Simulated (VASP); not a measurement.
# CuI (P6_3/mmc) in VASP: notebook, part 2 of 2

VASP 6.6.1. The steps go on from the part before.

## Step 4: Single point, PBE, collinear spin

INCAR reads:

```
ALGO = Normal
EDIFF = 1E-6
ENCUT = 600
GGA = PE
GGA_COMPAT = F
ISIF = 2
ISMEAR = 0
ISPIN = 2
LASPH = T
LCHARG = F
LMAXMIX = 4
LORBIT = 11
LREAL = F
LWAVE = F
MAGMOM = 1 1 0 0
NBANDS = 30
NELM = 200
PREC = Accurate
SIGMA = 0.1
```

KPOINTS reads:

```
k-points
0
Gamma
  6 6 2
```

POSCAR reads:

```
CuI
1.0
    3.8135784899      0.0000000000      0.0000000000
   -1.9067892450      3.3026558516      0.0000000000
    0.0000000000      0.0000000000     10.1450052702
Cu I
2 2
Direct
    0.3333333333      0.6666666667      0.2500000000
    0.6666666667      0.3333333333      0.7500000000
    0.3333333333      0.6666666667      0.7500000000
    0.6666666667      0.3333333333      0.2500000000
```

Potentials or basis: VASP PAW PBE potentials, release 64 (Cu, I).

Launch:

```bash
> cat potpaw_PBE.64/Cu/POTCAR potpaw_PBE.64/I/POTCAR > POTCAR
> mpirun -np 1 vasp_std > vasp.out
```

OUTCAR:

```text
EDIFF = 1E-6
   ENCUT = 600
   GGA = PE
   ISIF = 2
   ISMEAR = 0
   ISPIN = 2
   LASPH = T
   LORBIT = 11
   LREAL = F
   NELM = 200
   PREC = Accurate

 ion  position               nearest neighbor table
   1  0.333  0.667  0.250-   4 2.20   4 2.20   4 2.20
   2  0.667  0.333  0.750-   3 2.20   3 2.20   3 2.20
   3  0.333  0.667  0.750-   2 2.20   2 2.20   2 2.20
   4  0.667  0.333  0.250-   1 2.20   1 2.20   1 2.20

  LATTYP: Found a hexagonal cell.
 ALAT       =     3.8135784899
 C/A-ratio  =     2.6602324554

  Lattice vectors:

 A1 = (   3.8135784899,   0.0000000000,   0.0000000000)
 A2 = (  -1.9067892450,   3.3026558516,   0.0000000000)
 A3 = (   0.0000000000,   0.0000000000,  10.1450052702)

Analysis of symmetry for initial positions (statically):
=====================================================================
 Subroutine PRICEL returns:
 Original cell was already a primitive cell.

 Routine SETGRP: Setting up the symmetry group for a
 hexagonal supercell.

 Subroutine GETGRP returns: Found 24 space group operations
 (whereof 12 operations were pure point group operations)
 out of a pool of 24 trial point group operations.

The static configuration has the point symmetry D_3d.
 The point group associated with its full space group is D_6h.

Analysis of symmetry for dynamics (positions and initial velocities):
=====================================================================
 Subroutine PRICEL returns:
 Original cell was already a primitive cell.

 Routine SETGRP: Setting up the symmetry group for a
 hexagonal supercell.

 Subroutine GETGRP returns: Found 24 space group operations
 (whereof 12 operations were pure point group operations)
 out of a pool of 24 trial point group operations.

The dynamic configuration has the point symmetry D_3d.
 The point group associated with its full space group is D_6h.
[... 153 lines left out ...]
  free energy    TOTEN  =        -7.54371343 eV

  energy without entropy =       -7.54371343  energy(sigma->0) =       -7.54371343

 E-fermi :   4.3681     XC(G=0):  -7.7425

 val. band max:        3.8924638698   @ k =   0.0000   0.0000   0.0000
 cond. band min:       5.8881533540   @ k =   0.0000   0.0000   0.0000
 fundamental gap:      1.9956894842
 Fermi energy:         4.3680727435

 spin component 1

 k-point     1 :       0.0000    0.0000    0.0000
  band No.  band energies     occupation
      1     -11.7060      1.00000
      2     -11.6844      1.00000
      3      -2.3082      1.00000
      4      -2.3082      1.00000
      5      -2.3064      1.00000
      6      -2.3064      1.00000
[... 451 lines left out ...]
     29      12.8127      0.00000
     30      12.8127      0.00000
 Fermi energy:         4.3680727435

 spin component 2

 k-point     1 :       0.0000    0.0000    0.0000
  band No.  band energies     occupation
      1     -11.7060      1.00000
      2     -11.6843      1.00000
      3      -2.3082      1.00000
      4      -2.3082      1.00000
      5      -2.3064      1.00000
      6      -2.3064      1.00000
[... 451 lines left out ...]
     29      12.8128      0.00000
     30      12.8128      0.00000

------------------------ aborting loop because EDIFF is reached ----------------------------------------

  FORCE on cell =-STRESS in cart. coord.  units (eV):
  Direction    XX          YY          ZZ          XY          YZ          ZX
  --------------------------------------------------------------------------------------
  -------------------------------------------------------------------------------------
  Total       28.5930102     28.5930102     -0.0101463     -0.0000000      0.0000000     -0.0000000
  in kB      358.5272541    358.5272541     -0.1272244     -0.0000000      0.0000000     -0.0000000
  external PRESSURE =     238.9757613 kB  Pullay stress =       0.0000000 kB

 VOLUME and BASIS-vectors are now :
 -----------------------------------------------------------------------------
  energy-cutoff  :      600.00
  volume of cell :      127.78
      direct lattice vectors                 reciprocal lattice vectors
     3.813578490  0.000000000  0.000000000     0.262220904  0.151393310  0.000000000
    -1.906789245  3.302655852  0.000000000     0.000000000  0.302786619  0.000000000
     0.000000000  0.000000000 10.145005270     0.000000000  0.000000000  0.098570673

 POSITION                                       TOTAL-FORCE (eV/Angst)
 -----------------------------------------------------------------------------------
     -0.00000      2.20177      2.53625         0.000000     -0.000000      0.000000
      1.90679      1.10089      7.60875        -0.000000      0.000000      0.000000
     -0.00000      2.20177      7.60875         0.000000     -0.000000      0.000000
      1.90679      1.10089      2.53625        -0.000000      0.000000      0.000000
 -----------------------------------------------------------------------------------
    total drift:                                0.000000     -0.000000      0.000000

  FREE ENERGIE OF THE ION-ELECTRON SYSTEM (eV)
  ---------------------------------------------------
  free  energy   TOTEN  =        -7.5437134270 eV

  energy  without entropy=       -7.5437134270  energy(sigma->0) =       -7.54371343

 total charge

# of ion       s       p       d       tot
------------------------------------------
    1        0.526   0.579   9.353  10.458
    2        0.526   0.579   9.353  10.458
    3        1.490   2.948   0.135   4.572
    4        1.490   2.948   0.135   4.572
--------------------------------------------------
tot          4.032   7.055  18.974  30.061

 magnetization (x)

# of ion       s       p       d       tot
------------------------------------------
    1        0.000  -0.000  -0.000  -0.000
    2        0.000  -0.000  -0.000  -0.000
    3       -0.000   0.000   0.000   0.000
    4       -0.000   0.000   0.000   0.000
--------------------------------------------------
tot         -0.000   0.000   0.000   0.000
```

It took 3.8 min on 1 thread of Oxide Virtual Turin-like, shared host; peak memory 0.34 GiB.

Results:

```
Free energy                                           : -7.5437 eV
Pressure                                              : 23.9 GPa
Band gap on the k mesh                                : 2.00 eV
Net moment                                            : 0.00 μB per cell
Valence electrons inside the program's atomic spheres : Cu 10.46; I 4.57
```

Levels at points of the mesh, in eV from the valence-band top:
Spin up:
```
           k point  band 15  band 16  band 17  band 18  band 19  band 20  band 21  band 22
(0.00, 0.00, 0.00)    -0.02    -0.02     0.00     0.00     2.00     3.01     3.87     4.89
(0.50, 0.00, 0.00)    -2.77    -2.76    -2.02    -1.82     2.23     2.83     3.13     3.21
(0.00, 0.00, 0.50)    -0.01    -0.01    -0.01    -0.01     2.62     2.62     4.07     4.07
(0.50, 0.00, 0.50)    -2.76    -2.76    -1.92    -1.92     2.40     2.40     3.19     3.19
```
Spin down:
```
           k point  band 16  band 17  band 18  band 19  band 20  band 21
(0.00, 0.00, 0.00)    -0.02     0.00     0.00     2.00     3.01     3.87
(0.50, 0.00, 0.00)    -2.76    -2.02    -1.82     2.23     2.83     3.13
(0.00, 0.00, 0.50)    -0.01    -0.01    -0.01     2.62     2.62     4.07
(0.50, 0.00, 0.50)    -2.76    -1.92    -1.92     2.40     2.40     3.19
```

Caveat: the stress differs along the axes, from -0 to 36 GPa; spin-orbit coupling is left out, which moves the levels of the heavy elements.

## Step 5: Overview

| task | spin | cell | k mesh | smearing | gap on the mesh (eV) | pressure (GPa) | relaxed volume (Å³/atom) |
| --- | --- | --- | --- | --- | --- | --- | --- |
| relaxation of cell and atoms | off | relaxed from a = 3.814, b = 3.814, c = 10.145 Å, angles 90.0, 90.0, 120.0°, 4 atoms | 6 × 6 × 2 | gaussian 0.1 eV | 1.24 | 0.0 | 42.08 |
| relaxation of cell and atoms | off | relaxed from a = 4.382, b = 4.382, c = 8.201 Å, angles 90.0, 90.0, 120.0°, 4 atoms | 6 × 6 × 4 | gaussian 0.02 eV | 1.16 | 0.0 | 34.24 |
| single point | collinear | a = 3.814, b = 3.814, c = 10.145 Å, angles 90.0, 90.0, 120.0°, 4 atoms | 6 × 6 × 2 | gaussian 0.1 eV | 2.00 | 23.9 | - |

Alike in all rows: level PBE; potentials or basis VASP PAW PBE potentials, release 64 (Cu, I); cutoff (eV) 600.

Caveats: spin-orbit coupling is left out, which moves the levels of the heavy elements; the volume moved by over 15 % at a fixed basis, so the end points are rough (at least some runs); the stress differs along the axes, from -0 to 36 GPa (at least some runs).

Total energies depend on the potentials used, so only differences within one code and one set of settings carry meaning.
